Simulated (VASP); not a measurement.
# BeTe (P6_3/mmc) in VASP: settings compared, part 2 of 2

VASP 6.6.1. The steps go on from the part before.

### Step 3. G0W0 quasiparticle levels, r2SCAN

File POSCAR:

```
BeTe
1.0
    4.0308525024      0.0000000000      0.0000000000
   -2.0154262512      3.4908206659      0.0000000000
    0.0000000000      0.0000000000      8.1440509101
Be Te
2 2
Direct
    0.3333333333      0.6666666667      0.2500000000
    0.6666666667      0.3333333333      0.7500000000
    0.6666666667      0.3333333333      0.2500000000
    0.3333333333      0.6666666667      0.7500000000
```

File INCAR.step1:

```
ALGO = Normal
EDIFF = 1E-8
ENCUT = 500
ISMEAR = 0
LASPH = True
LCHARG = False
LMIXTAU = True
LREAL = False
LWAVE = True
METAGGA = R2SCAN
NELM = 80
PREC = Accurate
SIGMA = 0.01
```

File INCAR.step2:

```
ALGO = Exact
EDIFF = 1E-8
ENCUT = 500
ISMEAR = 0
ISTART = 1
LASPH = True
LCHARG = False
LMIXTAU = True
LOPTICS = True
LREAL = False
LWAVE = True
METAGGA = R2SCAN
NBANDS = 160
NELM = 1
PREC = Accurate
SIGMA = 0.01
```

File INCAR.step3:

```
ALGO = EVGW0
EDIFF = 1E-8
ENCUT = 500
ENCUTGW = 100.0
ISMEAR = 0
ISTART = 1
LASPH = True
LCHARG = False
LMIXTAU = True
LREAL = False
LWAVE = False
METAGGA = R2SCAN
NBANDS = 160
NBANDSGW = 16
NELMGW = 1
NOMEGA = 48
PREC = Accurate
PRECFOCK = Fast
SIGMA = 0.01
```

File KPOINTS:

```
k-points
0
Gamma
  3 3 2
```

Potentials or basis: VASP PAW PBE potentials, release 64 (Be_GW, Te_GW).

Run with:

```
$ cat potpaw_PBE.64/Be_GW/POTCAR potpaw_PBE.64/Te_GW/POTCAR > POTCAR
$ cp INCAR.step1 INCAR
$ mpirun -np 1 vasp_std > vasp.out
$ cp INCAR.step2 INCAR
$ mpirun -np 1 vasp_std > vasp.out
$ cp INCAR.step3 INCAR
$ mpirun -np 1 vasp_std > vasp.out
```

OUTCAR:

```text
EDIFF = 1E-8
   ENCUT = 500
   ENCUTGW = 100.0
   ISMEAR = 0
   ISTART = 1
   LASPH = True
   LREAL = False
   METAGGA = R2SCAN
   NELMGW = 1
   PREC = Accurate
   PRECFOCK = Fast

 ion  position               nearest neighbor table
   1  0.333  0.667  0.250-   3 2.33   3 2.33   3 2.33
   2  0.667  0.333  0.750-   4 2.33   4 2.33   4 2.33
   3  0.667  0.333  0.250-   1 2.33   1 2.33   1 2.33
   4  0.333  0.667  0.750-   2 2.33   2 2.33   2 2.33

  LATTYP: Found a hexagonal cell.
 ALAT       =     4.0308525024
 C/A-ratio  =     2.0204289056
[... 163 lines left out ...]
   NELMGW              =     1    number of iterations in solving QP/BSE equation
   NELMHF              =     1    number of iterations in the inner HF iteration
   NKREDLFX            =     1    NKREDLFY  =   1   NKREDLFZ  =   1
 non-spin polarized calculation
 Gauss-broadening in eV      SIGMA  =   0.01
  energy-cutoff  :      500.00
  volume of cell :      114.59
 maximum number of plane-waves:      2951
 NGX is ok and might be reduce to    30
  NGX = 16; NGY = 16; NGZ = 32
   NGX = 15   NGY = 15   NGZ = 29
 maximum number of plane-waves:       271
 NGX is ok and might be reduce to    14

 QP shifts <psi_nk| G(iteration)W_0 |psi_nk>: iteration 1
 for sc-GW calculations column KS-energies equals QP-energies in previous step
 and V_xc(KS)=  KS-energies - (<T + V_ion + V_H > + <T+V_H+V_ion>^1  + <V_x>^1)

 k-point   1 :       0.0000    0.0000    0.0000
  band No.  KS-energies  QP-energies   sigma(KS)   V_xc(KS)     V^pw_x(r,r')   Z            occupation Imag(sigma)

      1      -9.5845      -9.8961     -11.9405     -11.4956     -17.4726       0.7002       2.0000       1.1265
      2      -9.2713      -9.5658     -12.1284     -11.7217     -17.5408       0.7242       2.0000       1.0475
      3      -1.1327      -1.8508      -9.7932      -8.7969     -12.1876       0.7207       2.0000       0.1570
      4       1.2440       0.6155     -11.9863     -11.1809     -13.5501       0.7803       2.0000       0.0695
      5       1.2440       0.6155     -11.9863     -11.1809     -13.5501       0.7803       2.0000       0.0695
      6       1.2513       0.6524     -10.8966     -10.1117     -12.4574       0.7630       2.0000       0.0680
[... 95 lines left out ...]
      2      -8.2897      -8.5627     -12.3750     -12.0080     -17.3705       0.7439       2.0000       0.9233
      3      -2.3161      -3.0560     -11.3541     -10.3408     -13.8703       0.7302       2.0000       0.1356
      4      -2.3161      -3.0560     -11.3541     -10.3408     -13.8703       0.7302       2.0000       0.1356
      5      -1.7247      -2.4004     -11.1062     -10.2000     -13.2496       0.7457       2.0000       0.1020
      6      -1.7247      -2.4004     -11.1062     -10.2000     -13.2496       0.7457       2.0000       0.1020
[... 8 lines left out ...]
     15      10.3463      10.7112      -8.7458      -9.2268      -4.1470       0.7586       0.0000      -0.2459
     16      10.3463      10.7112      -8.7458      -9.2268      -4.1470       0.7586       0.0000      -0.2459
```

OUTCAR.step1:

```text
EDIFF = 1E-8
   ENCUT = 500
   ISMEAR = 0
   LASPH = True
   LREAL = False
[... 300 lines left out ...]
     -0.00000      2.32721      2.03601         0.000000      0.000000      0.000000
      2.01543      1.16361      6.10804        -0.000000      0.000000      0.000000
      2.01543      1.16361      2.03601        -0.000000      0.000000      0.000000
     -0.00000      2.32721      6.10804         0.000000      0.000000      0.000000
 -----------------------------------------------------------------------------------
    total drift:                               -0.000000      0.000000      0.000000

  FREE ENERGIE OF THE ION-ELECTRON SYSTEM (eV)
  ---------------------------------------------------
  free  energy   TOTEN  =       -60.0997396366 eV

  energy  without entropy=      -60.0997396366  energy(sigma->0) =      -60.09973964
```

OUTCAR.step2:

```text
EDIFF = 1E-8
   ENCUT = 500
   ISMEAR = 0
   ISTART = 1
[... 684 lines left out ...]
  --------------------------------------------------------------------------------------------------------------
     0.00000     7.88222     7.88222     4.54232     0.00000    -0.00000    -0.00000
     0.96607     8.13664     8.13664     4.67563     0.00000    -0.00000    -0.00000
     1.93215     9.08601     9.08601     5.21539     0.00000    -0.00000    -0.00000
     2.89822    12.10866    12.10866     7.56558     0.00000    -0.00000    -0.00000
     3.86430    10.53771    10.53771     2.41997    -0.00000    -0.00000    -0.00000
     4.83037    19.89849    19.89849     4.91021    -0.00000    -0.00000    -0.00000
[... 92 lines left out ...]
    94.67529     0.97130     0.97130     0.97512     0.00000     0.00000     0.00000
    95.64137     0.97189     0.97189     0.97564     0.00000     0.00000     0.00000
```

Wall time 6.8 min (1 thread of Intel Xeon Platinum 8488C (Sapphire Rapids), shared host); peak memory 1.6 GiB.

Results:

- Quasiparticle gap: 3.92 eV
- Least direct quasiparticle gap: 4.07 eV
- Band gap of the starting levels on the mesh: 3.26 eV
- Least direct gap of the starting levels on the mesh: 3.39 eV

Caveat: the k points lie up to 0.60 Å⁻¹ apart; bands, screening cutoff and mesh are small and nothing is extrapolated, so the quasiparticle values aren't converged; spin-orbit coupling is left out, which moves the levels of the heavy elements.
